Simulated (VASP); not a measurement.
# TiH (P1) in VASP: further runs

The runs below take TiH through single point, with r2SCAN.

Everything below comes from runs of VASP 6.6.1. Logs are shortened: lines on timing, memory, paths and dates and some standing lists are left out, and cuts for length are marked.

## 1. The cell of the first run

The typed cell holds 4 atoms: a = 2.947 Å, b = 2.947 Å, c = 4.568 Å, α = 90.00°, β = 90.00°, γ = 90.00°.

## 2. Single point, r2SCAN

File POSCAR:

```
TiH
1.0
    2.9474900000      0.0000000000      0.0000000000
    0.0000000000      2.9474900000      0.0000000000
    0.0000000000      0.0000000000      4.5681400000
Ti H
2 2
Direct
    0.5087100000      0.0064800000      0.5048300000
    0.9923500000      0.4862000000      0.0004100000
    0.0146500000      0.0155100000      0.2485000000
    0.0030900000      0.0058600000      0.7455500000
```

File INCAR.step1:

```
PREC = Accurate
ENCUT = 520
ISMEAR = -1
SIGMA = 0.1
LREAL = F
LASPH = T
NELM = 60
NBANDS = 21
GGA = PE
ALGO = Normal
EDIFF = 1E-4
LWAVE = T
LCHARG = F
```

File INCAR.step2:

```
PREC = Accurate
ENCUT = 520
EDIFF = 1E-6
ISMEAR = -1
SIGMA = 0.1
LREAL = F
LASPH = T
NELM = 60
ALGO = Normal
ISIF = 2
LWAVE = F
LCHARG = F
METAGGA = R2SCAN
LMIXTAU = T
NBANDS = 21
ISTART = 1
```

File KPOINTS:

```
Automatic mesh
0
Gamma
  5 5 4
```

Potentials or basis: VASP PAW PBE potentials, release 64 (Ti_sv, H).

On the command line:

```console
$ cat potpaw_PBE.64/Ti_sv/POTCAR potpaw_PBE.64/H/POTCAR > POTCAR
$ cp INCAR.step1 INCAR
$ mpirun -np 1 vasp_std > vasp.out
$ cp INCAR.step2 INCAR
$ mpirun -np 1 vasp_std > vasp.out
```

OUTCAR:

```text
PREC = Accurate
   ENCUT = 520
   EDIFF = 1E-6
   ISMEAR = -1
   LREAL = F
   LASPH = T
   NELM = 60
   ISIF = 2
   METAGGA = R2SCAN
   ISTART = 1

 ion  position               nearest neighbor table
   1  0.509  0.006  0.505-   4 1.83   4 1.85   3 1.87   3 1.90
   2  0.992  0.486  0.000-   3 1.79   4 1.83
   3  0.015  0.016  0.248-   2 1.79   1 1.87   1 1.90
   4  0.003  0.006  0.746-   1 1.83   2 1.83   1 1.85

  LATTYP: Found a simple tetragonal cell.
 ALAT       =     2.9474900000
 C/A-ratio  =     1.5498407119

  Lattice vectors:

 A1 = (   2.9474900000,   0.0000000000,   0.0000000000)
 A2 = (   0.0000000000,   2.9474900000,   0.0000000000)
 A3 = (   0.0000000000,   0.0000000000,   4.5681400000)

Analysis of symmetry for initial positions (statically):
=====================================================================
 Subroutine PRICEL returns:
 Original cell was already a primitive cell.

 Routine SETGRP: Setting up the symmetry group for a
 simple tetragonal supercell.

 Subroutine GETGRP returns: Found  1 space group operations
 (whereof  1 operations were pure point group operations)
 out of a pool of 16 trial point group operations.

The static configuration has the point symmetry C_1 .

Analysis of symmetry for dynamics (positions and initial velocities):
=====================================================================
 Subroutine PRICEL returns:
 Original cell was already a primitive cell.

 Routine SETGRP: Setting up the symmetry group for a
 simple tetragonal supercell.

 Subroutine GETGRP returns: Found  1 space group operations
 (whereof  1 operations were pure point group operations)
 out of a pool of 16 trial point group operations.

The dynamic configuration has the point symmetry C_1 .

 Subroutine INISYM returns: Found  1 space group operations
 (whereof  1 operations are pure point group operations),
 and found     1 'primitive' translations

----------------------------------------------------------------------------------------

                                     Primitive cell

  volume of cell :      39.6866

  direct lattice vectors                    reciprocal lattice vectors
     2.947490000  0.000000000  0.000000000     0.339271719  0.000000000  0.000000000
     0.000000000  2.947490000  0.000000000     0.000000000  0.339271719  0.000000000
     0.000000000  0.000000000  4.568140000     0.000000000  0.000000000  0.218907477

  length of vectors
     2.947490000  2.947490000  4.568140000     0.339271719  0.339271719  0.218907477

  position of ions in fractional coordinates (direct lattice)
     0.508710000  0.006480000  0.504830000
     0.992350000  0.486200000  0.000410000
     0.014650000  0.015510000  0.248500000
     0.003090000  0.005860000  0.745550000

  ion indices of the primitive-cell ions
   primitive index   ion index
                 1           1
                 2           2
                 3           3
                 4           4

----------------------------------------------------------------------------------------

 KPOINTS: Automatic mesh

Automatic generation of k-mesh.
 Grid dimensions read from file:
 generate k-points for:    5    5    4

 Generating k-lattice:

  Cartesian coordinates                     Fractional coordinates (reciprocal lattice)
     0.067854344  0.000000000  0.000000000     0.200000000  0.000000000  0.000000000
     0.000000000  0.067854344  0.000000000     0.000000000  0.200000000  0.000000000
     0.000000000  0.000000000  0.054726869     0.000000000  0.000000000  0.250000000

  Length of vectors
     0.067854344  0.067854344  0.054726869

  Shift w.r.t. Gamma in fractional coordinates (k-lattice)
     0.000000000  0.000000000  0.000000000

 Subroutine IBZKPT returns following result:
 ===========================================

 Found     51 irreducible k-points:

 Following reciprocal coordinates:
            Coordinates               Weight
  0.000000  0.000000  0.000000      1.000000
  0.200000  0.000000  0.000000      2.000000
  0.000000  0.200000  0.000000      2.000000
  0.400000  0.000000  0.000000      2.000000
  0.000000  0.400000  0.000000      2.000000
  0.200000  0.200000  0.000000      2.000000
[... 16 lines left out ...]
  0.200000  0.200000  0.250000      2.000000
 -0.200000  0.200000  0.250000      2.000000
 [... further k-points ...]
   k-points           NKPTS =     51   k-points in BZ     NKDIM =     51   number of bands    NBANDS=     21
   number of dos      NEDOS =    301   number of ions     NIONS =      4
   total plane-waves  NPLWV =  20736
   dimension x,y,z NGX =    24 NGY =   24 NGZ =   36
   dimension x,y,z NGXF=    48 NGYF=   48 NGZF=   72
   ions per type =               2   2
   NGX,Y,Z   is equivalent  to a cutoff of  13.54, 13.54, 13.10 a.u.
   NGXF,Y,Z  is equivalent  to a cutoff of  27.07, 27.07, 26.20 a.u.
 SYSTEM =  unknown system
   PREC   = accura    normal or accurate (medium, high low for compatibility)
   ISTART =      1    job   : 0-new  1-cont  2-samecut
   ICHARG =      0    charge: 1-file 2-atom 10-const
   ISPIN  =      1    spin polarized calculation?
   LNONCOLLINEAR =      F non collinear calculations
   LSORBIT =      F    spin-orbit coupling
   LASPH  =      T    aspherical Exc in radial PAW
   ENCUT  =  520.0 eV  38.22 Ry    6.18 a.u.   5.48  5.48  8.49*2*pi/ulx,y,z
   NELM   =     60;   NELMIN=  2; NELMDL=  0     # of ELM steps
   EDIFF  = 0.1E-05   stopping-criterion for ELM
   LREAL  =      F    real-space projection
   EDIFFG = 0.1E-04   stopping-criterion for IOM
   NSW    =      0    number of steps for IOM
   IBRION =     -1    ionic relax: 0-MD 1-quasi-New 2-CG
   NFREE  =      0    steps in history (QN), initial steepest desc. (CG)
   ISIF   =      2    stress and relaxation
   ISYM   =      2    0-nonsym 1-usesym 2-fastsym
   POTIM  = 0.5000    time-step for ionic-motion
   TEBEG  =    0.0;   TEEND  =   0.0 temperature during run
   PSTRESS=    0.0 pullay stress
   NELECT =      26.0000    total number of electrons
   NUPDOWN=      -1.0000    fix difference up-down
   EMIN   =  10.00;   EMAX   =-10.00  energy-range for DOS
   EFERMI =   0.00;   METHOD = LEGACY
   ISMEAR =    -1;   SIGMA  =   0.10  broadening in eV -4-tet -1-fermi 0-gaus
   EFERMI_NEDOS =   21; number of points for ismear=-14 and -15
   IALGO  =     38    algorithm
   IMIX   =      4    mixing-type and parameters
     AMIX     =   0.40;   BMIX     =  1.00
     AMIX_MAG =   1.60;   BMIX_MAG =  1.00
  volume/ion in A,a.u.               =       9.92        66.95
  Fermi-wavevector in a.u.,A,eV,Ry     =   1.421842  2.686891 27.505999  2.021634
  Thomas-Fermi vector in A             =   2.542609
   LORBIT       =      0    0 simple, 1 ext, 2 COOP (PROOUT), +10 PAW based schemes
   METAGGA = R2SCAN    functional components
   LHFCALC =     F    Hartree Fock is set to
   AEXX    =    0.0000 exact exchange contribution
   IVDW    =     0    specifies the selected vdW correction
   LEPSILON=     F    determine dielectric tensor
   LRPA    =     F    only Hartree local field effects (RPA)
 non-spin polarized calculation
  energy-cutoff  :      520.00
  volume of cell :       39.69
 maximum number of plane-waves:      1089
 NGX is ok and might be reduce to    24
   NGX = 11   NGY = 11   NGZ = 17

 number of electron      26.0000004 magnetization

 Free energy of the ion-electron system (eV)
  ---------------------------------------------------
  ext. energy  EPLUGINS =         0.00000000
  ---------------------------------------------------
  free energy    TOTEN  =       -34.49155691 eV

  energy without entropy =      -34.43127518  energy(sigma->0) =      -34.46141605

 E-fermi :   7.6264     XC(G=0): -12.3123

 val. band max:        7.6155775778   @ k =   0.0000   0.4000   0.5000
 cond. band min:       7.6266690579   @ k =   0.4000   0.0000   0.5000
 fundamental gap:      0.0110914801
 Fermi energy:         7.6263706890

 k-point     1 :       0.0000    0.0000    0.0000
  band No.  band energies     occupation
      1     -51.7055      2.00000
      2     -51.6174      2.00000
      3     -27.1183      2.00000
      4     -26.7837      2.00000
      5     -26.7830      2.00000
      6     -26.6544      2.00000
[... 13 lines left out ...]
     20      10.8960      0.00000
     21      15.6560      0.00000

 k-point     2 :       0.2000    0.0000    0.0000
  band No.  band energies     occupation
      1     -51.6841      2.00000
      2     -51.6126      2.00000
      3     -27.0592      2.00000
      4     -26.9063      2.00000
      5     -26.7656      2.00000
      6     -26.7407      2.00000
[... 13 lines left out ...]
     20      11.5991      0.00000
     21      14.8233      0.00000

 k-point     3 :       0.0000    0.2000    0.0000
  band No.  band energies     occupation
      1     -51.6842      2.00000
      2     -51.6126      2.00000
      3     -27.0596      2.00000
      4     -26.9045      2.00000
      5     -26.7660      2.00000
      6     -26.7385      2.00000
[... 13 lines left out ...]
     20      11.5790      0.00000
     21      14.8032      0.00000
[... 457 lines left out ...]
 k-point    23 :       0.2000    0.2000    0.2500
  band No.  band energies     occupation
      1     -51.6560      2.00000
      2     -51.6149      2.00000
      3     -27.0061      2.00000
      4     -26.9373      2.00000
      5     -26.8221      2.00000
      6     -26.8036      2.00000
[... 13 lines left out ...]
     20      11.6825      0.00000
     21      15.1410      0.00000

 k-point    24 :      -0.2000    0.2000    0.2500
  band No.  band energies     occupation
      1     -51.6562      2.00000
      2     -51.6148      2.00000
      3     -27.0084      2.00000
      4     -26.9359      2.00000
      5     -26.8180      2.00000
      6     -26.8073      2.00000
[... 13 lines left out ...]
     20      11.6620      0.00000
     21      15.1852      0.00000

 [... further k-points ...]

------------------------ aborting loop because EDIFF is reached ----------------------------------------

  FORCE on cell =-STRESS in cart. coord.  units (eV):
  Direction    XX          YY          ZZ          XY          YZ          ZX
  --------------------------------------------------------------------------------------
  -------------------------------------------------------------------------------------
  Total        0.1639671      0.1262649     -0.0171918     -0.0272840     -0.2037525      0.2187383
  in kB        6.6194713      5.0974056     -0.6940449     -1.1014757     -8.2256369      8.8306209
  external PRESSURE =       3.6742773 kB  Pullay stress =       0.0000000 kB

 VOLUME and BASIS-vectors are now :
 -----------------------------------------------------------------------------
  energy-cutoff  :      520.00
  volume of cell :       39.69
      direct lattice vectors                 reciprocal lattice vectors
     2.947490000  0.000000000  0.000000000     0.339271719  0.000000000  0.000000000
     0.000000000  2.947490000  0.000000000     0.000000000  0.339271719  0.000000000
     0.000000000  0.000000000  4.568140000     0.000000000  0.000000000  0.218907477

 POSITION                                       TOTAL-FORCE (eV/Angst)
 -----------------------------------------------------------------------------------
      1.49942      0.01910      2.30613        -0.113897     -0.085717     -0.269302
      2.92494      1.43307      0.00187         0.198197      0.825591     -0.102477
      0.04318      0.04572      1.13518        -0.153540     -0.483820      0.179672
      0.00911      0.01727      3.40578         0.069241     -0.256054      0.192106
 -----------------------------------------------------------------------------------
    total drift:                                0.000035      0.000312     -0.000915

  FREE ENERGIE OF THE ION-ELECTRON SYSTEM (eV)
  ---------------------------------------------------
  free  energy   TOTEN  =       -34.4915569134 eV

  energy  without entropy=      -34.4312751766  energy(sigma->0) =      -34.46141605
```

Wall time 1.7 min (1 thread of Intel Xeon Platinum 8124M at 3.00GHz (Skylake/Cascade Lake), shared host); peak memory 0.18 GiB.

What came out:

```
Free energy            : -34.4916 eV
Pressure               : 0.4 GPa
Largest force          : 0.855 eV/Å
Band gap on the k mesh : zero (bands 13 and 14 overlap by 0.67 eV)
```

Forces on the atoms (eV/Å):
```
Ti  -0.114 -0.086 -0.269
Ti   0.198  0.826 -0.102
H   -0.154 -0.484  0.180
H    0.069 -0.256  0.192
```

Levels at points of the mesh, in eV from the Fermi level:
```
           k point  band 9  band 10  band 11  band 12  band 13  band 14  band 15  band 16  band 17  band 18
(0.00, 0.00, 0.00)   -9.72    -4.34    -2.79    -2.55     0.08     0.71     0.73     1.76     2.62     3.25
(0.00, 0.00, 0.50)   -7.85    -7.77    -1.46    -1.38     0.03     0.17     1.56     1.59     1.91     1.92
```

Caveat: the k points lie up to 0.43 Å⁻¹ apart, too coarse for converged energies and pressures of a metal; the PAW data sets were made with another functional, which shifts forces and pressure a little.

## 3. Single point, r2SCAN

POSCAR, as its differences from that of step 2:

```diff
@@ -8,3 +8,3 @@
 Direct
-    0.5087100000      0.0064800000      0.5048300000
+    0.5087100000      0.0064800000      0.5057056299
     0.9923500000      0.4862000000      0.0004100000
```

File INCAR.step1:

```
SYSTEM = TiH
ALGO = Normal ; EDIFF = 1E-4
ENCUT = 520 ; GGA = PE
ISMEAR = -1 ; LASPH = .TRUE.
LCHARG = .FALSE. ; LREAL = .FALSE.
LWAVE = .TRUE. ; NBANDS = 21
NELM = 60 ; PREC = Accurate
SIGMA = 0.1
```

File INCAR.step2:

```
SYSTEM = TiH
ALGO = Normal ; EDIFF = 1E-6
ENCUT = 520 ; ISIF = 2
ISMEAR = -1 ; ISTART = 1
LASPH = .TRUE. ; LCHARG = .FALSE.
LMIXTAU = .TRUE. ; LREAL = .FALSE.
LWAVE = .FALSE. ; METAGGA = R2SCAN
NBANDS = 21 ; NELM = 60
PREC = Accurate ; SIGMA = 0.1
```

File KPOINTS:

```
k-points
0
G
  5 5 4
  0 0 0
```

Potentials or basis: VASP PAW PBE potentials, release 64 (Ti_sv, H).

On the command line:

```console
$ cat potpaw_PBE.64/Ti_sv/POTCAR potpaw_PBE.64/H/POTCAR > POTCAR
$ cp INCAR.step1 INCAR
$ mpirun -np 1 vasp_std > vasp.out
$ cp INCAR.step2 INCAR
$ mpirun -np 1 vasp_std > vasp.out
```

OUTCAR:

```text
SYSTEM = TiH
   EDIFF = 1E-6
   ENCUT = 520
   ISIF = 2
   ISMEAR = -1
   ISTART = 1
   LASPH = .TRUE.
   LREAL = .FALSE.
   METAGGA = R2SCAN
   NELM = 60
   PREC = Accurate

 ion  position               nearest neighbor table
   1  0.509  0.006  0.506-   4 1.82   4 1.85   3 1.87   3 1.90
   2  0.992  0.486  0.000-   3 1.79   4 1.83
   3  0.015  0.016  0.248-   2 1.79   1 1.87   1 1.90
   4  0.003  0.006  0.746-   1 1.82   2 1.83   1 1.85

  LATTYP: Found a simple tetragonal cell.
 ALAT       =     2.9474900000
 C/A-ratio  =     1.5498407119

  Lattice vectors:

 A1 = (   2.9474900000,   0.0000000000,   0.0000000000)
 A2 = (   0.0000000000,   2.9474900000,   0.0000000000)
 A3 = (   0.0000000000,   0.0000000000,   4.5681400000)

Analysis of symmetry for initial positions (statically):
=====================================================================
 Subroutine PRICEL returns:
 Original cell was already a primitive cell.

 Routine SETGRP: Setting up the symmetry group for a
 simple tetragonal supercell.

 Subroutine GETGRP returns: Found  1 space group operations
 (whereof  1 operations were pure point group operations)
[... 169 lines left out ...]

 val. band max:        7.6148044679   @ k =   0.0000   0.4000   0.5000
 cond. band min:       7.6265027386   @ k =   0.4000   0.0000   0.5000
 fundamental gap:      0.0116982708
 Fermi energy:         7.6264277499

 k-point     1 :       0.0000    0.0000    0.0000
  band No.  band energies     occupation
      1     -51.7055      2.00000
      2     -51.6173      2.00000
      3     -27.1184      2.00000
      4     -26.7839      2.00000
      5     -26.7828      2.00000
      6     -26.6543      2.00000
[... 565 lines left out ...]
     20      11.6620      0.00000
     21      15.1849      0.00000

 [... further k-points ...]

------------------------ aborting loop because EDIFF is reached ----------------------------------------

  FORCE on cell =-STRESS in cart. coord.  units (eV):
  Direction    XX          YY          ZZ          XY          YZ          ZX
  --------------------------------------------------------------------------------------
  -------------------------------------------------------------------------------------
  Total        0.1699656      0.1269509     -0.0129956     -0.0272510     -0.2031139      0.2197580
  in kB        6.8616337      5.1250983     -0.5246403     -1.1001439     -8.1998524      8.8717871
  external PRESSURE =       3.8206972 kB  Pullay stress =       0.0000000 kB

 VOLUME and BASIS-vectors are now :
 -----------------------------------------------------------------------------
  energy-cutoff  :      520.00
  volume of cell :       39.69
      direct lattice vectors                 reciprocal lattice vectors
     2.947490000  0.000000000  0.000000000     0.339271719  0.000000000  0.000000000
     0.000000000  2.947490000  0.000000000     0.000000000  0.339271719  0.000000000
     0.000000000  0.000000000  4.568140000     0.000000000  0.000000000  0.218907477

 POSITION                                       TOTAL-FORCE (eV/Angst)
 -----------------------------------------------------------------------------------
      1.49942      0.01910      2.31013        -0.116934     -0.085280     -0.302796
      2.92494      1.43307      0.00187         0.198309      0.825439     -0.094560
      0.04318      0.04572      1.13518        -0.152341     -0.484102      0.192034
      0.00911      0.01727      3.40578         0.070966     -0.256057      0.205321
 -----------------------------------------------------------------------------------
    total drift:                               -0.000032      0.000314     -0.000714

  FREE ENERGIE OF THE ION-ELECTRON SYSTEM (eV)
  ---------------------------------------------------
  free  energy   TOTEN  =       -34.4904125773 eV

  energy  without entropy=      -34.4303265908  energy(sigma->0) =      -34.46036958
```

Run time: 1.8 min. Hardware: 1 thread of Intel Xeon Platinum 8124M at 3.00GHz (Skylake/Cascade Lake), shared host; peak memory 0.18 GiB.

What came out:

```yaml
Free_energy: -34.4904 eV
Pressure: 0.4 GPa
Largest_force: 0.854 eV/Å
Band_gap_on_the_k_mesh: zero (bands 13 and 14 overlap by 0.66 eV)
```

Forces on the atoms (eV/Å):
```
Ti  -0.117 -0.085 -0.303
Ti   0.198  0.825 -0.095
H   -0.152 -0.484  0.192
H    0.071 -0.256  0.205
```

Caveat: the k points lie up to 0.43 Å⁻¹ apart, too coarse for converged energies and pressures of a metal; the PAW data sets were made with another functional, which shifts forces and pressure a little.

(Continued in part 2 of 2.)

The gap in the log of VASP goes by the Fermi energy; the results here count the filled bands.